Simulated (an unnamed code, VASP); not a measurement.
H6C2O in VASP and in the unnamed code

```xyz
36
Lattice="7.9602 0.0000 0.0000 0.0000 7.9602 0.0000 0.0000 0.0000 7.9602" Properties=species:S:1:pos:R:3 pbc="T T T"
C     0.9494    5.9333    0.9644
C     0.1220    6.1789   -0.2688
C     5.2062    0.4416    7.4142
C     4.6161    1.5504    6.5823
C     3.3672    2.7993    3.5902
C     2.0064    3.0905    3.0148
C     5.5228    5.5447    4.6248
C     6.4194    6.4335    3.8075
O     0.5862    5.3419   -1.3185
O     3.3135    1.8343    7.0687
O     1.8981    2.3550    1.8088
O     7.4660    6.9230    4.6663
H     0.2612    5.7807   -2.1471
H    -0.9544    5.9782   -0.0587
H     0.1955    7.2442   -0.5671
H     0.6206    6.5740    1.7975
H     0.8653    4.8833    1.2874
H     2.0132    6.1467    0.7665
H     2.9946    2.6580    6.6588
H     5.2691    2.4488    6.6355
H     4.5851    1.2378    5.5162
H     6.1866    0.1479    7.0094
H     5.3265    0.7572    8.4633
H     4.5489   -0.4431    7.4004
H     1.1184    2.6544    1.3060
H     1.2087    2.8086    3.7351
H     1.9086    4.1802    2.8348
H     3.5193    3.3487    4.5328
H     3.4931    1.7233    3.7833
H     4.1533    3.1072    2.8794
H     8.0517    7.5115    4.1605
H     6.8561    5.8649    2.9565
H     5.8399    7.2870    3.3823
H     4.7208    5.1291    3.9916
H     6.0900    4.6899    5.0481
H     5.0583    6.1045    5.4571
```

Alike in both runs: functional PBEsol; k mesh 1 × 1 × 1; occupations fermi-dirac, width 0.05 eV; no spin polarisation.

The unnamed code relaxed the structure, and its values are those at the end. VASP's run is a single point on that final structure, the one shown.

|  | VASP | unnamed code |
| --- | --- | --- |
| version | VASP 6.6.1 | unnamed code |
| potentials or method | VASP PAW PBE potentials, release 64 (C, O, H) | scalar-relativistic, plane waves, PAW |
| plane-wave cutoff (eV) | 520 | 420 |
| valence electrons in the cell | 80 | 80 |

VASP gave:

| Property | Result |
| --- | --- |
| gap on the k mesh at the Fermi level (eV) | 4.26 |
| rms of the force components (eV/Å) | 0.070 |

Question: What did the unnamed code give for the same quantities?

Answer: gap on the k mesh at the Fermi level (eV): 4.27; rms of the force components (eV/Å): 0.081.

VASP's potentials were made for PBE, not for PBEsol. With one functional, cell and mesh, what is left measures potentials, basis and numerics. The unnamed code's warnings: xc potential rough in thin density.

The k mesh is coarse, so the values compare programs but aren't converged.

Time and hardware:

- unnamed code: 17 s of wall time on 1 thread of an Arm Neoverse V1, started by `dft run input.yaml --threads 1 --pin off --max-ram 3072MiB --backend cpu --events-out ev --progress --plain --runs-dir out`.

Each time is that of a single run on a shared host, so it is rough. The unnamed code's time covers its whole relaxation, of 4 steps. The unnamed code was a development build.
